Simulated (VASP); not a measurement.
# BN (F-43m) in VASP: notebook, part 3 of 3

VASP 6.6.1. Earlier steps stand in the parts before.

## 5. Relaxation of the atoms, PBE

INCAR

```
SYSTEM = BN
  PREC = Accurate
  ENCUT = 520
  EDIFF = 1E-7
  ISMEAR = 0
  SIGMA = 0.02
  LREAL = .FALSE.
  LASPH = .TRUE.
  NELM = 120
  ALGO = Normal
  ISIF = 2
  LWAVE = .FALSE.
  LCHARG = .FALSE.
  GGA = PE
  IBRION = 2
  NSW = 80
  EDIFFG = -0.005
  GGA_COMPAT = .FALSE.
  NELMIN = 4
```

KPOINTS

```
regular mesh
0
G
  10 6 10
  0 0 0
```

POSCAR

```
BN
1.0
    2.5630169028      0.0000000000      0.0000000000
    0.0000000000      3.6246532646      0.0000000000
    0.0000000000      0.0000000000      2.5630169028
B N
2 2
Direct
    0.0000000000      0.0000000000      0.0000000000
    0.5000000000      0.5000000000      0.5000000000
    0.0000000000      0.2500000000      0.5000000000
    0.5000000000      0.7500000000      0.0000000000
```

Potentials or basis: VASP PAW PBE potentials, release 64 (B, N).

On the command line:

```bash
> cat potpaw_PBE.64/B/POTCAR potpaw_PBE.64/N/POTCAR > POTCAR
> mpirun -np 1 vasp_std > vasp.out
```

OUTCAR:

```text
SYSTEM = BN
   PREC = Accurate
   ENCUT = 520
   EDIFF = 1E-7
   ISMEAR = 0
   LREAL = .FALSE.
   LASPH = .TRUE.
   NELM = 120
   ISIF = 2
   GGA = PE
   IBRION = 2
   NSW = 80
   EDIFFG = -0.005
   NELMIN = 4

 ion  position               nearest neighbor table
   1  0.000  0.000  0.000-   3 1.57   4 1.57   3 1.57   4 1.57
   2  0.500  0.500  0.500-   3 1.57   4 1.57   4 1.57   3 1.57
   3  0.000  0.250  0.500-   1 1.57   2 1.57   1 1.57   2 1.57
   4  0.500  0.750  0.000-   1 1.57   2 1.57   2 1.57   1 1.57

  LATTYP: Found a simple tetragonal cell.
 ALAT       =     2.5630169028
 C/A-ratio  =     1.4142135624

  Lattice vectors:

 A1 = (  -2.5630169028,   0.0000000000,   0.0000000000)
 A2 = (   0.0000000000,   0.0000000000,   2.5630169028)
 A3 = (   0.0000000000,   3.6246532646,   0.0000000000)

Analysis of symmetry for initial positions (statically):
=====================================================================
 Subroutine PRICEL returns following result:

  LATTYP: Found a face centered cubic cell.
 ALAT       =     3.6246532646

  Lattice vectors:

 A1 = (  -1.2815084514,   1.8123266323,   1.2815084514)
 A2 = (  -0.0000000000,   0.0000000000,   2.5630169028)
 A3 = (   1.2815084514,   1.8123266323,   1.2815084514)

   2 primitive cells build up your supercell.

 Routine SETGRP: Setting up the symmetry group for a
 simple tetragonal supercell.

 Subroutine GETGRP returns: Found  8 space group operations
 (whereof  8 operations were pure point group operations)
 out of a pool of 16 trial point group operations.

The static configuration has the point symmetry D_2d.

Analysis of symmetry for dynamics (positions and initial velocities):
=====================================================================
 Subroutine PRICEL returns following result:

  LATTYP: Found a face centered cubic cell.
 ALAT       =     3.6246532646

  Lattice vectors:

 A1 = (  -1.2815084514,   1.8123266323,   1.2815084514)
 A2 = (  -0.0000000000,   0.0000000000,   2.5630169028)
 A3 = (   1.2815084514,   1.8123266323,   1.2815084514)

   2 primitive cells build up your supercell.

 Routine SETGRP: Setting up the symmetry group for a
 simple tetragonal supercell.

 Subroutine GETGRP returns: Found  8 space group operations
 (whereof  8 operations were pure point group operations)
 out of a pool of 16 trial point group operations.

The dynamic configuration has the point symmetry D_2d.

 Subroutine INISYM returns: Found  8 space group operations
 (whereof  8 operations are pure point group operations),
 and found     2 'primitive' translations

----------------------------------------------------------------------------------------

                                     Primitive cell

  volume of cell :      11.9053

  direct lattice vectors                    reciprocal lattice vectors
    -1.281508451  1.812326632  1.281508451    -0.390165199  0.275888458 -0.000000000
    -0.000000000  0.000000000  2.563016903     0.000000000 -0.275888458  0.390165199
[... 65 lines left out ...]
  0.500000  0.500000  0.000000      2.000000
 [... further k-points ...]
   k-points           NKPTS =     84   k-points in BZ     NKDIM =     84   number of bands    NBANDS=     12
   number of dos      NEDOS =    301   number of ions     NIONS =      4
   total plane-waves  NPLWV =  11200
   dimension x,y,z NGX =    20 NGY =   28 NGZ =   20
   dimension x,y,z NGXF=    40 NGYF=   56 NGZF=   40
   ions per type =               2   2
   NGX,Y,Z   is equivalent  to a cutoff of  12.97, 12.84, 12.97 a.u.
   NGXF,Y,Z  is equivalent  to a cutoff of  25.95, 25.68, 25.95 a.u.
 SYSTEM =  BN
   PREC   = accura    normal or accurate (medium, high low for compatibility)
   ISTART =      0    job   : 0-new  1-cont  2-samecut
   ICHARG =      2    charge: 1-file 2-atom 10-const
   ISPIN  =      1    spin polarized calculation?
   LNONCOLLINEAR =      F non collinear calculations
   LSORBIT =      F    spin-orbit coupling
   LASPH  =      T    aspherical Exc in radial PAW
   ENCUT  =  520.0 eV  38.22 Ry    6.18 a.u.   4.77  6.74  4.77*2*pi/ulx,y,z
   NELM   =    120;   NELMIN=  4; NELMDL= -5     # of ELM steps
   EDIFF  = 0.1E-06   stopping-criterion for ELM
   LREAL  =      F    real-space projection
   EDIFFG = -.5E-02   stopping-criterion for IOM
   NSW    =     80    number of steps for IOM
   IBRION =      2    ionic relax: 0-MD 1-quasi-New 2-CG
   NFREE  =      1    steps in history (QN), initial steepest desc. (CG)
   ISIF   =      2    stress and relaxation
   ISYM   =      2    0-nonsym 1-usesym 2-fastsym
   POTIM  = 0.5000    time-step for ionic-motion
   TEBEG  =    0.0;   TEEND  =   0.0 temperature during run
   PSTRESS=    0.0 pullay stress
   NELECT =      16.0000    total number of electrons
   NUPDOWN=      -1.0000    fix difference up-down
   EMIN   =  10.00;   EMAX   =-10.00  energy-range for DOS
   EFERMI =   0.00;   METHOD = LEGACY
   ISMEAR =     0;   SIGMA  =   0.02  broadening in eV -4-tet -1-fermi 0-gaus
   EFERMI_NEDOS =   21; number of points for ismear=-14 and -15
   IALGO  =     38    algorithm
   IMIX   =      4    mixing-type and parameters
     AMIX     =   0.40;   BMIX     =  1.00
     AMIX_MAG =   1.60;   BMIX_MAG =  1.00
  volume/ion in A,a.u.               =       5.95        40.17
  Fermi-wavevector in a.u.,A,eV,Ry     =   1.433920  2.709717 27.975313  2.056128
  Thomas-Fermi vector in A             =   2.553386
   LORBIT       =      0    0 simple, 1 ext, 2 COOP (PROOUT), +10 PAW based schemes
   GGA     = PE    functional components
   LHFCALC =     F    Hartree Fock is set to
   AEXX    =    0.0000 exact exchange contribution
   IVDW    =     0    specifies the selected vdW correction
   LEPSILON=     F    determine dielectric tensor
   LRPA    =     F    only Hartree local field effects (RPA)
 conjugate gradient relaxation of ions
 non-spin polarized calculation
 Gauss-broadening in eV      SIGMA  =   0.02
  energy-cutoff  :      520.00
  volume of cell :       23.81
 maximum number of plane-waves:       664
 NGX is ok and might be reduce to    20

 number of electron      16.0000000 magnetization

 Free energy of the ion-electron system (eV)
  ---------------------------------------------------
  ext. energy  EPLUGINS =         0.00000000
  ---------------------------------------------------
  free energy    TOTEN  =       -34.90200866 eV

  energy without entropy =      -34.90200866  energy(sigma->0) =      -34.90200866

 E-fermi :   7.4509     XC(G=0): -12.7825

 val. band max:        7.3047272283   @ k =   0.0000   0.0000   0.0000
 cond. band min:      11.7555866928   @ k =   0.5000   0.0000   0.5000
 fundamental gap:      4.4508594645
 Fermi energy:         7.4509257099

 k-point     1 :       0.0000    0.0000    0.0000
  band No.  band energies     occupation
      1     -12.8353      2.00000
      2      -7.3004      2.00000
      3      -1.5587      2.00000
      4       2.4401      2.00000
      5       2.4401      2.00000
      6       7.3047      2.00000
      7       7.3047      2.00000
      8       7.3047      2.00000
      9      11.7556      0.00000
     10      16.0865      0.00000
     11      16.0865      0.00000
     12      16.0865      0.00000
[... 331 lines left out ...]
 k-point    24 :       0.5000    0.5000    0.0000
  band No.  band energies     occupation
      1      -8.6562      2.00000
      2      -8.6562      2.00000
      3      -3.3120      2.00000
      4      -3.3120      2.00000
      5       5.3796      2.00000
      6       5.3796      2.00000
      7       5.3796      2.00000
      8       5.3796      2.00000
      9      17.3457      0.00000
     10      17.3457      0.00000
     11      17.9664      0.00000
     12      17.9664      0.00000

 [... further k-points ...]

------------------------ aborting loop because EDIFF is reached ----------------------------------------

  FORCE on cell =-STRESS in cart. coord.  units (eV):
  Direction    XX          YY          ZZ          XY          YZ          ZX
  --------------------------------------------------------------------------------------
  -------------------------------------------------------------------------------------
  Total        0.0365924      0.0364619      0.0365924      0.0000000      0.0000000      0.0000000
  in kB        2.4622521      2.4534697      2.4622521      0.0000000      0.0000000      0.0000000
  external PRESSURE =       2.4593246 kB  Pullay stress =       0.0000000 kB

 VOLUME and BASIS-vectors are now :
 -----------------------------------------------------------------------------
  energy-cutoff  :      520.00
  volume of cell :       23.81
      direct lattice vectors                 reciprocal lattice vectors
     2.563016903  0.000000000  0.000000000     0.390165199  0.000000000  0.000000000
     0.000000000  3.624653265  0.000000000     0.000000000  0.275888458  0.000000000
     0.000000000  0.000000000  2.563016903     0.000000000  0.000000000  0.390165199

 POSITION                                       TOTAL-FORCE (eV/Angst)
 -----------------------------------------------------------------------------------
      0.00000      0.00000      0.00000         0.000000      0.000000     -0.000000
      1.28151      1.81233      1.28151         0.000000      0.000000     -0.000000
      0.00000      0.90616      1.28151         0.000000     -0.000000      0.000000
      1.28151      2.71849      0.00000        -0.000000     -0.000000      0.000000
 -----------------------------------------------------------------------------------
    total drift:                                0.000000     -0.000000     -0.000000

  FREE ENERGIE OF THE ION-ELECTRON SYSTEM (eV)
  ---------------------------------------------------
  free  energy   TOTEN  =       -34.9020086598 eV

  energy  without entropy=      -34.9020086598  energy(sigma->0) =      -34.90200866

 reached required accuracy - stopping structural energy minimisation
```

It took 18 s on 1 thread of Intel Xeon (Emerald Rapids), shared host; peak memory 0.14 GiB.

Results:

| Quantity | Value |
| --- | --- |
| Free energy | -34.9020 eV |
| Pressure after relaxing | 0.2 GPa |
| Band gap on the k mesh | 4.45 eV |

Final structure:
```
CELL_PARAMETERS angstrom
2.56302 0.00000 0.00000
0.00000 3.62465 0.00000
0.00000 0.00000 2.56302
ATOMIC_POSITIONS crystal
B 0.00000 0.00000 0.00000
B 0.50000 0.50000 0.50000
N 0.00000 0.25000 0.50000
N 0.50000 0.75000 0.00000
```

Levels at points of the mesh, in eV from the valence-band top:
```
           k point  band 6  band 7  band 8  band 9  band 10  band 11
(0.00, 0.00, 0.00)    0.00    0.00    0.00    4.45     8.78     8.78
(0.50, 0.00, 0.00)   -5.55   -2.08   -2.08    9.68     9.68    12.10
(0.00, 0.50, 0.00)   -2.99   -2.99   -2.99    6.76     6.76    11.47
(0.50, 0.50, 0.00)   -1.93   -1.93   -1.93   10.04    10.04    10.66
(0.50, 0.00, 0.50)   -4.86   -4.86   -4.86    4.45     4.45     9.19
(0.50, 0.50, 0.50)   -6.90   -6.45   -6.45    9.56     9.56    13.21
```

Caveat: the relaxation stopped at its first step, so nothing moved.

## 6. The runs side by side

```tsv
task	cell	k mesh	cutoff (eV)	smearing	gap on the mesh (eV)	pressure (GPa)
single point	as given	8 × 6 × 8	600	gaussian 0.1 eV	4.45	0.0
single point	as given	10 × 6 × 10	600	gaussian 0.02 eV	4.45	0.0
relaxation of the atoms	atoms relaxed	10 × 6 × 10	520	gaussian 0.02 eV	4.45	0.2
```

Alike in all rows: level PBE; potentials or basis VASP PAW PBE potentials, release 64 (B, N); no spin polarisation.

Caveats: the relaxation stopped at its first step, so nothing moved (at least some runs).

Total energies depend on the potentials used, so only differences within one code and one set of settings carry meaning.
